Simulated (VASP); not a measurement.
# Ho2O (C2/m) in VASP: single point with PBE

Aim: the single point of Ho2O with PBE.

Everything below comes from runs of VASP 6.6.1. Logs are shortened: lines on timing, memory, paths and dates and some standing lists are left out, and cuts for length are marked.

### Step 1. The cell of the first run

The typed cell holds 3 atoms: a = 3.503 Å, b = 3.503 Å, c = 5.643 Å, α = 90.01°, β = 90.01°, γ = 59.95°.

The cell was built from a structure type or drawn by symmetry, and may not be a known phase.

### Step 2. Single point, PBE

Input file INCAR:

```
ALGO = Normal ; EDIFF = 1E-6
ENCUT = 600 ; GGA = PE
GGA_COMPAT = False ; ISIF = 2
ISMEAR = 0 ; LASPH = True
LCHARG = False ; LMAXMIX = 6
LREAL = False ; LWAVE = False
NBANDS = 19 ; NELM = 200
PREC = Accurate ; SIGMA = 0.2
```

Input file KPOINTS:

```
k-points
0
Gamma
  6 6 5
```

Input file POSCAR:

```
Ho2O
1.0
    3.0345408714     -1.7502998786      0.0007254084
    3.0345408714      1.7502998786      0.0007254084
   -0.0019655559      0.0000000000      5.6430845224
Ho O
2 1
Direct
    0.6666656727      0.6666656727      0.7639886966
    0.3333343273      0.3333343273      0.2360113034
    0.0000000000      0.0000000000      0.0000000000
```

Potentials or basis: VASP PAW PBE potentials, release 64 (Ho_3, O), 4f in core.

Started as:

```sh
> cat potpaw_PBE.64/Ho_3/POTCAR potpaw_PBE.64/O/POTCAR > POTCAR
> mpirun -np 1 vasp_std > vasp.out
```

OUTCAR:

```text
EDIFF = 1E-6
   ENCUT = 600
   GGA = PE
   ISIF = 2
   ISMEAR = 0
   LASPH = True
   LREAL = False
   NELM = 200
   PREC = Accurate

 ion  position               nearest neighbor table
   1  0.667  0.667  0.764-   3 2.42   3 2.42   3 2.42   2 3.34   2 3.34   2 3.34   2 3.60   2 3.60
                             2 3.60
   2  0.333  0.333  0.236-   3 2.42   3 2.42   3 2.42   1 3.34   1 3.34   1 3.34   1 3.60   1 3.60
                             1 3.60
   3  0.000  0.000  0.000-   1 2.42   1 2.42   2 2.42   2 2.42   1 2.42   2 2.42

  LATTYP: Found a base centered monoclinic cell.
 ALAT       =     6.0690819162
 B/A-ratio  =     0.5767923066
 C/A-ratio  =     0.9298086502
 COS(beta)  =    -0.0001092619

  Lattice vectors:

 A1 = (   3.0345408714,  -1.7502998786,   0.0007254084)
 A2 = (   3.0345408714,   1.7502998786,   0.0007254084)
 A3 = (  -0.0019655559,   0.0000000000,   5.6430845224)

Analysis of symmetry for initial positions (statically):
=====================================================================
 Subroutine PRICEL returns:
 Original cell was already a primitive cell.

 Routine SETGRP: Setting up the symmetry group for a
 base centered monoclinic supercell.

 Subroutine GETGRP returns: Found  4 space group operations
 (whereof  4 operations were pure point group operations)
 out of a pool of  4 trial point group operations.

The static configuration has the point symmetry C_2h.

Analysis of symmetry for dynamics (positions and initial velocities):
=====================================================================
 Subroutine PRICEL returns:
 Original cell was already a primitive cell.

 Routine SETGRP: Setting up the symmetry group for a
 base centered monoclinic supercell.

 Subroutine GETGRP returns: Found  4 space group operations
 (whereof  4 operations were pure point group operations)
 out of a pool of  4 trial point group operations.

The dynamic configuration has the point symmetry C_2h.

 Subroutine INISYM returns: Found  4 space group operations
 (whereof  4 operations are pure point group operations),
 and found     1 'primitive' translations

----------------------------------------------------------------------------------------

                                     Primitive cell

  volume of cell :      59.9449

  direct lattice vectors                    reciprocal lattice vectors
     3.034540871 -1.750299879  0.000725408     0.164769558 -0.285665334  0.000057391
     3.034540871  1.750299879  0.000725408     0.164769558  0.285665334  0.000057391
    -0.001965556  0.000000000  5.643084522    -0.000042362  0.000000000  0.177208035

  length of vectors
     3.503139805  3.503139805  5.643084865     0.329778249  0.329778249  0.177208040

  position of ions in fractional coordinates (direct lattice)
     0.666665673  0.666665673  0.763988697
     0.333334327  0.333334327  0.236011303
     0.000000000  0.000000000  0.000000000

  ion indices of the primitive-cell ions
   primitive index   ion index
                 1           1
                 2           2
                 3           3

----------------------------------------------------------------------------------------

 KPOINTS: k-points

Automatic generation of k-mesh.
 Grid dimensions read from file:
 generate k-points for:    6    6    5

 Generating k-lattice:

  Cartesian coordinates                     Fractional coordinates (reciprocal lattice)
     0.027461593 -0.047610889  0.000009565     0.166666667 -0.000000000  0.000000000
     0.027461593  0.047610889  0.000009565    -0.000000000  0.166666667  0.000000000
    -0.000008472  0.000000000  0.035441607     0.000000000  0.000000000  0.200000000

  Length of vectors
     0.054963042  0.054963042  0.035441608

  Shift w.r.t. Gamma in fractional coordinates (k-lattice)
     0.000000000  0.000000000  0.000000000

 Subroutine IBZKPT returns following result:
 ===========================================

 Found     55 irreducible k-points:

 Following reciprocal coordinates:
            Coordinates               Weight
  0.000000  0.000000  0.000000      1.000000
  0.166667 -0.000000  0.000000      4.000000
  0.333333  0.000000  0.000000      4.000000
  0.500000  0.000000  0.000000      2.000000
  0.166667  0.166667  0.000000      2.000000
  0.333333  0.166667  0.000000      4.000000
[... 16 lines left out ...]
 -0.333333  0.166667  0.200000      4.000000
 -0.166667  0.166667  0.200000      4.000000
 [... further k-points ...]
   k-points           NKPTS =     55   k-points in BZ     NKDIM =     55   number of bands    NBANDS=     19
   number of dos      NEDOS =    301   number of ions     NIONS =      3
   total plane-waves  NPLWV =  37632
   dimension x,y,z NGX =    28 NGY =   28 NGZ =   48
   dimension x,y,z NGXF=    56 NGYF=   56 NGZF=   96
   ions per type =               2   1
   NGX,Y,Z   is equivalent  to a cutoff of  13.29, 13.29, 14.14 a.u.
   NGXF,Y,Z  is equivalent  to a cutoff of  26.58, 26.58, 28.28 a.u.
 SYSTEM =  unknown system
   PREC   = accura    normal or accurate (medium, high low for compatibility)
   ISTART =      0    job   : 0-new  1-cont  2-samecut
   ICHARG =      2    charge: 1-file 2-atom 10-const
   ISPIN  =      1    spin polarized calculation?
   LNONCOLLINEAR =      F non collinear calculations
   LSORBIT =      F    spin-orbit coupling
   LASPH  =      T    aspherical Exc in radial PAW
   ENCUT  =  600.0 eV  44.10 Ry    6.64 a.u.   7.00  7.00 11.27*2*pi/ulx,y,z
   NELM   =    200;   NELMIN=  2; NELMDL= -5     # of ELM steps
   EDIFF  = 0.1E-05   stopping-criterion for ELM
   LREAL  =      F    real-space projection
   EDIFFG = 0.1E-04   stopping-criterion for IOM
   NSW    =      0    number of steps for IOM
   IBRION =     -1    ionic relax: 0-MD 1-quasi-New 2-CG
   NFREE  =      0    steps in history (QN), initial steepest desc. (CG)
   ISIF   =      2    stress and relaxation
   ISYM   =      2    0-nonsym 1-usesym 2-fastsym
   POTIM  = 0.5000    time-step for ionic-motion
   TEBEG  =    0.0;   TEEND  =   0.0 temperature during run
   PSTRESS=    0.0 pullay stress
   NELECT =      24.0000    total number of electrons
   NUPDOWN=      -1.0000    fix difference up-down
   EMIN   =  10.00;   EMAX   =-10.00  energy-range for DOS
   EFERMI =   0.00;   METHOD = LEGACY
   ISMEAR =     0;   SIGMA  =   0.20  broadening in eV -4-tet -1-fermi 0-gaus
   EFERMI_NEDOS =   21; number of points for ismear=-14 and -15
   IALGO  =     38    algorithm
   IMIX   =      4    mixing-type and parameters
     AMIX     =   0.40;   BMIX     =  1.00
     AMIX_MAG =   1.60;   BMIX_MAG =  1.00
  volume/ion in A,a.u.               =      19.98       134.84
  Fermi-wavevector in a.u.,A,eV,Ry     =   1.206594  2.280132 19.808308  1.455870
  Thomas-Fermi vector in A             =   2.342257
   LORBIT       =      0    0 simple, 1 ext, 2 COOP (PROOUT), +10 PAW based schemes
   GGA     = PE    functional components
   LHFCALC =     F    Hartree Fock is set to
   AEXX    =    0.0000 exact exchange contribution
   IVDW    =     0    specifies the selected vdW correction
   LEPSILON=     F    determine dielectric tensor
   LRPA    =     F    only Hartree local field effects (RPA)
 non-spin polarized calculation
 Gauss-broadening in eV      SIGMA  =   0.20
  energy-cutoff  :      600.00
  volume of cell :       59.94
 maximum number of plane-waves:      2011
   NGX = 13   NGY = 13   NGZ = 23

 number of electron      24.0000007 magnetization

 Free energy of the ion-electron system (eV)
  ---------------------------------------------------
  ext. energy  EPLUGINS =         0.00000000
  ---------------------------------------------------
  free energy    TOTEN  =       -19.44008370 eV

  energy without entropy =      -19.37442999  energy(sigma->0) =      -19.40725684

 E-fermi :   4.1078     XC(G=0): -10.6720

 val. band max:        4.0971317695   @ k =   0.5000   0.0000   0.0000
 cond. band min:       4.1156766153   @ k =   0.1667   0.1667   0.2000
 fundamental gap:      0.0185448459
 Fermi energy:         4.1077869537

 k-point     1 :       0.0000    0.0000    0.0000
  band No.  band energies     occupation
      1     -20.5151      2.00000
      2     -19.5433      2.00000
      3     -19.5426      2.00000
      4     -19.4446      2.00000
      5     -19.4439      2.00000
      6     -19.4427      2.00000
[... 11 lines left out ...]
     18       7.5140      0.00000
     19       7.5785      0.00000

 k-point     2 :       0.1667   -0.0000    0.0000
  band No.  band energies     occupation
      1     -20.4405      2.00000
      2     -19.7219      2.00000
      3     -19.6020      2.00000
      4     -19.5990      2.00000
      5     -19.4636      2.00000
      6     -19.4560      2.00000
[... 11 lines left out ...]
     18       8.0712      0.00000
     19       8.4578      0.00000

 k-point     3 :       0.3333    0.0000    0.0000
  band No.  band energies     occupation
      1     -20.3620      2.00000
      2     -20.0079      2.00000
      3     -19.8232      2.00000
      4     -19.6960      2.00000
      5     -19.5388      2.00000
      6     -19.4925      2.00000
[... 11 lines left out ...]
     18       8.9555      0.00000
     19       9.7667      0.00000

 k-point     4 :       0.5000    0.0000    0.0000
  band No.  band energies     occupation
      1     -20.4411      2.00000
      2     -20.0581      2.00000
      3     -19.8442      2.00000
      4     -19.7409      2.00000
      5     -19.6145      2.00000
      6     -19.5136      2.00000
[... 407 lines left out ...]
     18       9.1109      0.00000
     19      10.3107      0.00000

 k-point    23 :      -0.3333    0.1667    0.2000
  band No.  band energies     occupation
      1     -20.4000      2.00000
      2     -20.0143      2.00000
      3     -19.8942      2.00000
      4     -19.7090      2.00000
      5     -19.6550      2.00000
      6     -19.5547      2.00000
[... 11 lines left out ...]
     18       9.2130      0.00000
     19      10.0641      0.00000

 k-point    24 :      -0.1667    0.1667    0.2000
  band No.  band energies     occupation
      1     -20.3505      2.00000
      2     -19.9184      2.00000
      3     -19.8053      2.00000
      4     -19.6441      2.00000
      5     -19.5513      2.00000
      6     -19.5056      2.00000
[... 11 lines left out ...]
     18       8.2892      0.00000
     19       8.8585      0.00000

 [... further k-points ...]

------------------------ aborting loop because EDIFF is reached ----------------------------------------

  FORCE on cell =-STRESS in cart. coord.  units (eV):
  Direction    XX          YY          ZZ          XY          YZ          ZX
  --------------------------------------------------------------------------------------
  -------------------------------------------------------------------------------------
  Total        0.2031476      0.2560094      0.4085236      0.0000000      0.0000000      0.0013256
  in kB        5.4296305      6.8424934     10.9188194      0.0000000      0.0000000      0.0354293
  external PRESSURE =       7.7303145 kB  Pullay stress =       0.0000000 kB

 VOLUME and BASIS-vectors are now :
 -----------------------------------------------------------------------------
  energy-cutoff  :      600.00
  volume of cell :       59.94
      direct lattice vectors                 reciprocal lattice vectors
     3.034540871 -1.750299879  0.000725408     0.164769558 -0.285665334  0.000057391
     3.034540871  1.750299879  0.000725408     0.164769558  0.285665334  0.000057391
    -0.001965556  0.000000000  5.643084522    -0.000042362  0.000000000  0.177208035

 POSITION                                       TOTAL-FORCE (eV/Angst)
 -----------------------------------------------------------------------------------
      4.04455      0.00000      4.31222        -0.001728      0.000000     -0.035267
      2.02257      0.00000      1.33232         0.001728      0.000000      0.035267
      0.00000      0.00000      0.00000         0.000000      0.000000      0.000000
 -----------------------------------------------------------------------------------
    total drift:                                0.000000     -0.000000      0.000000

  FREE ENERGIE OF THE ION-ELECTRON SYSTEM (eV)
  ---------------------------------------------------
  free  energy   TOTEN  =       -19.4400836986 eV

  energy  without entropy=      -19.3744299858  energy(sigma->0) =      -19.40725684
```

Run time: 1.8 min. Hardware: 1 thread of Intel Xeon Platinum 8488C (Sapphire Rapids), shared host; peak memory 0.23 GiB.

What came out:

```yaml
Free_energy: -19.4401 eV
Pressure: 0.8 GPa
Largest_force: 0.035 eV/Å
Band_gap_on_the_k_mesh: zero (bands 12 and 13 overlap by 0.80 eV)
```

Forces in eV/Å, atoms in the order of the input:
```
Ho  -0.002  0.000 -0.035
Ho   0.002  0.000  0.035
O    0.000  0.000  0.000
```

Stress tensor (GPa, compression positive):
```
0.54 0.00 0.00
0.00 0.68 0.00
0.00 0.00 1.09
```

Levels at points of the mesh, in eV from the Fermi level:
```
           k point  band 9  band 10  band 11  band 12  band 13  band 14  band 15  band 16
(0.00, 0.00, 0.00)   -5.37    -5.36    -3.53     0.53     1.98     2.29     2.30     3.21
(0.50, 0.00, 0.00)   -5.35    -5.25    -1.34    -0.19    -0.01     2.83     3.36     3.87
(0.50, 0.50, 0.00)   -5.35    -5.25    -1.34    -0.20    -0.01     2.82     3.36     3.87
```

Caveat: spin-orbit coupling is left out, which moves the levels of the heavy elements; the 4f electrons are frozen in the core, so they carry no moment and show no levels; the run has no spin polarisation.
